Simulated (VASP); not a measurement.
A run of VASP 6.6.1 is set up as follows.

INCAR

```
SYSTEM = MnO2
PREC = Accurate
ENCUT = 520
EDIFF = 1E-6
ISMEAR = -1
SIGMA = 0.06122561905347299
LREAL = .FALSE.
LASPH = .TRUE.
NELM = 80
ALGO = Normal
ISIF = 2
LWAVE = .FALSE.
LCHARG = .FALSE.
GGA = PE
NBANDS = 20
```

File KPOINTS:

```
regular mesh
0
G
  14 14 14
  0 0 0
```

File POSCAR:

```
MnO2
1.0
    0.0000000000      2.2943932587      2.2943932587
    2.2943932587      0.0000000000      2.2943932587
    2.2943932587      2.2943932587      0.0000000000
Mn O
1 2
Direct
    0.0000000000      0.0000000000      0.0000000000
    0.2500000000      0.2500000000      0.2500000000
    0.7500000000      0.7500000000      0.7500000000
```

Potentials or basis: VASP PAW PBE potentials, release 64 (Mn_pv, O).

Command:

```sh
$ cat potpaw_PBE.64/Mn_pv/POTCAR potpaw_PBE.64/O/POTCAR > POTCAR
$ mpirun -np 1 vasp_std > vasp.out
```

Q: Predict the pressure.

A: 6.9 GPa.

Caveat: an odd number of electrons without spin polarisation forces a metal; a magnetic or distorted state may lie lower; the run has no spin polarisation; semilocal functionals often make such compounds metallic where correlation or magnetic order opens a gap, which also shifts bond lengths. Spin polarisation is off, so any magnetic state and its effect on volume and gap are missing.

Run time: the PBE single point behind this (3 atoms in its input) needed 26 s (wall time) on one MPI rank of Intel Xeon Platinum 8559C (Emerald Rapids). The host was shared with other jobs, which can slow a run.
